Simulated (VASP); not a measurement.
Write the native input for VASP 6.6.1 that does the following.

| Property | Result |
| --- | --- |
| Task | relaxation of volume and atoms at fixed shape |
| Functional | PBEsol |
| Potentials or basis | VASP PAW PBE potentials, release 64 (Zr_sv, O) |
| Cutoff | 600 eV |
| k mesh | 5 × 5 × 5 |
| Occupations | fermi-dirac, width 0.1 eV |
| Spin | no spin polarisation |
| Dipole correction | no |
| Further INCAR settings | ALGO = Normal; EDIFF = 1e-07; IBRION = 2; EDIFFG = -0.01; NSW = 60; ISIF = 8 |

The structure of ZrO3 lies in POSCAR:

```
ZrO3
1.0
    4.2382850000      0.0000000000      0.0000000000
    0.0000000000      4.2382850000      0.0000000000
    0.0000000000      0.0000000000      4.2382850000
Zr O
1 3
Direct
    0.5000000000      0.5000000000      0.5000000000
    0.5000000000      0.5000000000      0.0000000000
    0.5000000000      0.0000000000      0.5000000000
    0.0000000000      0.5000000000      0.5000000000
```

One way to write it, as run:

INCAR

```
ALGO = Normal ; EDIFF = 1E-7
EDIFFG = -0.01 ; ENCUT = 600
GGA = PS ; GGA_COMPAT = False
IBRION = 2 ; ISIF = 8
ISMEAR = -1 ; LASPH = True
LCHARG = False ; LREAL = False
LWAVE = False ; NELM = 120
NELMIN = 4 ; NSW = 60
PREC = Accurate ; SIGMA = 0.1
```

KPOINTS

```
k-points
0
Gamma
  5 5 5
```

Potentials or basis: VASP PAW PBE potentials, release 64 (Zr_sv, O).

The run is started by

```bash
$ cat potpaw_PBE.64/Zr_sv/POTCAR potpaw_PBE.64/O/POTCAR > POTCAR
$ mpirun -np 1 vasp_std > vasp.out
```

It gave:

```yaml
Relaxed_volume: 17.61 Å³/atom
Relaxed_cell: a = 4.130 Å, b = 4.130 Å, c = 4.130 Å, α = 90.00°, β = 90.00°, γ = 90.00°
Space_group_after_relaxing_to_0.1_Å: Pm-3m (No. 221)
Energy_gained_by_relaxing: 38.6 meV/atom
Ionic_steps: 3
Pressure_after_relaxing: -0.1 GPa
Band_gap_on_the_k_mesh: zero (bands 15 and 16 overlap by 0.49 eV)
```

Caveat: the PAW data sets were made with another functional, which shifts forces and pressure a little.

It took 59 s on 1 thread of Intel(R) Xeon(R) Processor (Emerald Rapids) (shared host), peak memory 0.22 GiB.
